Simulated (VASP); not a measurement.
Te2Mo: single point with PBE

The system is Te2Mo.

```
CELL_PARAMETERS angstrom
1.75095 1.01091 7.06877
-1.75095 1.01091 7.06877
0.00000 -2.02183 7.06877
ATOMIC_POSITIONS crystal
Mo 0.00000 0.00000 0.00000
Te 0.24656 0.24656 0.24656
Te 0.75344 0.75344 0.75344
```

```
Program                : VASP 6.6.1
Task                   : single point
Functional             : PBE
Potentials or basis    : VASP PAW PBE potentials, release 64 (Mo_sv, Te)
Cutoff                 : 500 eV
k mesh                 : 6 × 6 × 6
Occupations            : fermi-dirac, width 0.02 eV
Spin                   : no spin polarisation
Dipole correction      : no
Further INCAR settings : ALGO = Normal; EDIFF = 1e-06; NBANDS = 20
```

| Item | Value |
| --- | --- |
| Pressure | 1.8 GPa |
| Largest force | 0.269 eV/Å |
| Band gap on the k mesh | 0.02 eV (least direct gap 0.39 eV) |

Forces on the atoms (eV/Å):
```
Mo   0.000  0.000  0.000
Te   0.000  0.000 -0.269
Te   0.000  0.000  0.269
```

Stress tensor (GPa, compression positive):
```
1.25 0.00 0.00
0.00 1.25 0.00
0.00 0.00 3.03
```

Levels at points of the mesh, in eV from the valence-band top:
```
           k point  band 9  band 10  band 11  band 12  band 13  band 14  band 15  band 16  band 17  band 18
(0.00, 0.00, 0.00)   -2.47    -1.57    -1.11    -0.73    -0.73     1.53     1.53     3.54     3.54     5.54
(0.50, 0.00, 0.00)   -4.16    -2.91    -2.29    -1.77    -0.47     0.74     1.25     2.63     2.74     4.72
(0.50, 0.50, 0.00)   -3.51    -2.82    -2.40    -1.97    -0.80     0.74     0.99     3.23     3.35     3.77
(0.50, 0.50, 0.50)   -2.45    -2.45    -0.73    -0.73    -0.53     1.35     1.35     3.76     3.76     5.97
```

Wall time 3.4 min on 1 thread of Intel Xeon 8481C, with other jobs on the host, peak memory 0.39 GiB.

Caveat: spin-orbit coupling is left out, which moves the levels of the heavy elements. A k mesh can miss the band edges.
